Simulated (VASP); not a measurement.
A run of VASP 6.6.1 is set up as follows.

The input INCAR:

```
SYSTEM = Fe
PREC = Accurate ; ENCUT = 520
EDIFF = 1E-6 ; ISMEAR = -1
SIGMA = 0.1 ; LREAL = .False.
LASPH = .True. ; NELM = 60
ALGO = Normal ; ISIF = 2
LWAVE = .False. ; LCHARG = .False.
NBANDS = 10
```

File KPOINTS:

```
Automatic mesh
0
Gamma
  8 8 8
  0 0 0
```

Contents of POSCAR:

```
Fe
1.0
   -1.3498227879      1.3498227879      1.3498227879
    1.3498227879     -1.3498227879      1.3498227879
    1.3498227879      1.3498227879     -1.3498227879
Fe
1
Direct
    0.0000000000      0.0000000000      0.0000000000
```

Potentials or basis: VASP PAW LDA potentials, release 64 (Fe).

Command:

```bash
$ cat potpaw_LDA.64/Fe/POTCAR > POTCAR
$ mpirun -np 1 vasp_std > vasp.out
```

Task: Estimate the band gap on the k mesh.

Result: Zero (band 4 reaches 8.52 eV, above the bottom of band 5 at 6.50 eV).

Task: Estimate the pressure.

Result: -0.5 GPa.

Caveat: the k points lie up to 0.41 Å⁻¹ apart; the run has no spin polarisation. Spin polarisation is off, so any magnetic state and its effect on volume and gap are missing.

Run time: the LDA single point behind this took 2.6 s of wall time on one MPI rank of AMD EPYC 7R13 (Zen 3). The host was shared with other jobs.
